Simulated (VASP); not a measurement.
Input of a VASP 6.6.1 run:

Contents of INCAR:

```
SYSTEM = ZnSnP2
PREC = Accurate
ENCUT = 500
EDIFF = 1E-6
ISMEAR = 0
SIGMA = 0.05
LREAL = .FALSE.
LASPH = .TRUE.
NELM = 120
ALGO = Normal
ISIF = 2
LWAVE = .FALSE.
LCHARG = .FALSE.
GGA = PS
NBANDS = 46
GGA_COMPAT = .FALSE.
```

The input KPOINTS:

```
regular mesh
0
G
  8 8 8
  0 0 0
```

POSCAR

```
ZnSnP2
1.0
   -2.7403000000      2.7403000000      5.7817500000
    2.7403000000     -2.7403000000      5.7817500000
    2.7403000000      2.7403000000     -5.7817500000
Zn Sn P
2 2 4
Direct
    0.7500000000      0.2500000000      0.5000000000
    0.0000000000      0.0000000000      0.0000000000
    0.2500000000      0.7500000000      0.5000000000
    0.5000000000      0.5000000000      0.0000000000
    0.3750000000      0.3504879709      0.4754879709
    0.6495120291      0.1250000000      0.0245120291
    0.1004879709      0.6250000000      0.9754879709
    0.8750000000      0.8995120291      0.5245120291
```

Potentials or basis: VASP PAW PBE potentials, release 64 (Zn, Sn_d, P).

The run is started by

```bash
$ cat potpaw_PBE.64/Zn/POTCAR potpaw_PBE.64/Sn_d/POTCAR potpaw_PBE.64/P/POTCAR > POTCAR
$ mpirun -np 1 vasp_std > vasp.out
```

Question: Estimate the largest force.

Answer: 0.100 eV/Å.

Question: What does it give for the band gap on the k mesh?

Answer: 0.83 eV.

Stress tensor (GPa, compression positive):
```
3.12 0.00 0.00
0.00 3.12 0.00
0.00 0.00 0.04
```

Caveat: the PAW data sets were made with another functional, which shifts forces and pressure a little; spin-orbit coupling is left out, which moves the levels of the heavy elements. A k mesh can miss the band edges.

Cost: a run of the PBEsol single point behind this (8 atoms in its input) needed 6.6 min of wall time on one MPI rank of Intel Xeon 6975P-C (Granite Rapids). The host was shared with other jobs, which can slow a run.
